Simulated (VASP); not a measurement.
Wanted: the native input for a VASP 6.6.1 run.

| Quantity | Value |
| --- | --- |
| Task | single point |
| Functional | PBE |
| Dispersion | D3(BJ) |
| Potentials or basis | VASP PAW PBE potentials, release 64 (Sn_d, O) |
| Cutoff | 520 eV |
| k mesh | 9 × 9 × 1 |
| Occupations | gaussian, width 0.02 eV |
| Spin | no spin polarisation |
| Dipole correction | yes |
| Further INCAR settings | ALGO = Normal; EDIFF = 1e-06; NBANDS = 20; NELMDL = -8 |

The structure of SnO2 lies in POSCAR:

```
SnO2
1.0
    3.2150000000      0.0000000000      0.0000000000
   -1.6075000000      2.7842716732      0.0000000000
    0.0000000000      0.0000000000     32.0000000000
Sn O
1 2
Direct
    0.0000000000      0.0000000000      0.5000000000
    0.3333333333      0.6666666667      0.5350312500
    0.6666666667      0.3333333333      0.4649687500
```

These files were run (other wordings do the same):

INCAR

```
PREC = Accurate
ENCUT = 520
EDIFF = 1E-6
ISMEAR = 0
SIGMA = 0.02
LREAL = False
LASPH = True
NELM = 120
ALGO = Normal
ISIF = 2
LWAVE = False
LCHARG = True
LDIPOL = True
IDIPOL = 3
DIPOL = 0.5 0.5 0.500
GGA = PE
IVDW = 12
LELF = True
LVHAR = True
LVACPOTAV = True
NBANDS = 20
GGA_COMPAT = False
NELMDL = -8
```

KPOINTS

```
regular mesh
0
Gamma
  9 9 1
```

Potentials or basis: VASP PAW PBE potentials, release 64 (Sn_d, O).

Run with:

```sh
$ cat potpaw_PBE.64/Sn_d/POTCAR potpaw_PBE.64/O/POTCAR > POTCAR
$ mpirun -np 1 vasp_std > vasp.out
```

Results of the run:

| Quantity | Value |
| --- | --- |
| Largest force | 1.267 eV/Å |
| Band gap on the k mesh | 2.54 eV (least direct gap 2.94 eV) |
| Dispersion energy per atom | -0.116 eV |
| Ionisation potential of the upper face | 8.72 eV |

Caveat: spin-orbit coupling is left out, which moves the levels of the heavy elements.

Run time: 100 s on 1 thread of Intel Xeon 8481C, on a shared host, peak memory 0.4 GiB.
